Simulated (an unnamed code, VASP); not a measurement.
**Os: VASP beside the unnamed code**

File INCAR:

```
ALGO = Normal
EDIFF = 1E-6
ENCUT = 500
GGA = CA
GGA_COMPAT = False
ISIF = 2
ISMEAR = -1
LASPH = True
LCHARG = True
LELF = True
LREAL = False
LVHAR = True
LWAVE = False
NBANDS = 14
NELM = 120
PREC = Accurate
SIGMA = 0.1
```

File KPOINTS:

```
k-points
0
Gamma
  16 16 16
```

The input POSCAR:

```
Os
1.0
    0.0000000000      1.9019172812      1.9019172812
    1.9019172812      0.0000000000      1.9019172812
    1.9019172812      1.9019172812      0.0000000000
Os
1
Direct
    0.0000000000      0.0000000000      0.0000000000
```

Input for the unnamed code:

```yaml
crystal:
  lattice:
    - [0.0, 1.9019172812, 1.9019172812]
    - [1.9019172812, 0.0, 1.9019172812]
    - [1.9019172812, 1.9019172812, 0.0]
  atoms:
    - { symbol: Os, position: [0.0, 0.0, 0.0] }
hamiltonian:
  xc: lda
  pseudopotentials:
    kind: paw
    paw:
      Os: "pseudopotentials/Os.paw"
basis:
  ecutwfc: 420
  fft_grid_basis: typed
kpoints:
  mp_grid: { grid: [16, 16, 16], shift: [0, 0, 0] }
magnetization:
  spin_polarized: false
scf:
  occupations: { method: fermi_dirac, width: 0.1 }
  lower_state_search: "off"
output:
  stress: true
  write_density: true
  write_potential: true
  elf: true
  volumetric_format: npy
```

Alike in both runs: task single point; functional LDA; k mesh 16 × 16 × 16; occupations fermi-dirac, width 0.1 eV; no spin polarisation.

|  | VASP | unnamed code |
| --- | --- | --- |
| version | VASP 6.6.1 | unnamed code |
| potentials or method | VASP PAW LDA potentials, release 64 (Os_sv_GW), cutoff 500 eV | plane waves (420 eV) with PAW, scalar-relativistic |
| valence electrons in the cell | 16 | 16 |

|  | VASP | unnamed code | unnamed code less VASP |
| --- | --- | --- | --- |
| pressure (GPa) | -1.0 | -0.2 | +0.72 |

LDA's correlation is that of Perdew and Zunger in VASP and of Perdew and Wang (1992) in the unnamed code.

Spin-orbit coupling is off throughout.

Cost of the runs:

- unnamed code: 1.1 s of wall time on 2 threads of an Arm Neoverse V1.

Each run was timed once on a shared host, so it is rough. A run may also have computed things that aren't shown. The unnamed code was a development build. These times show the scale of the cost.
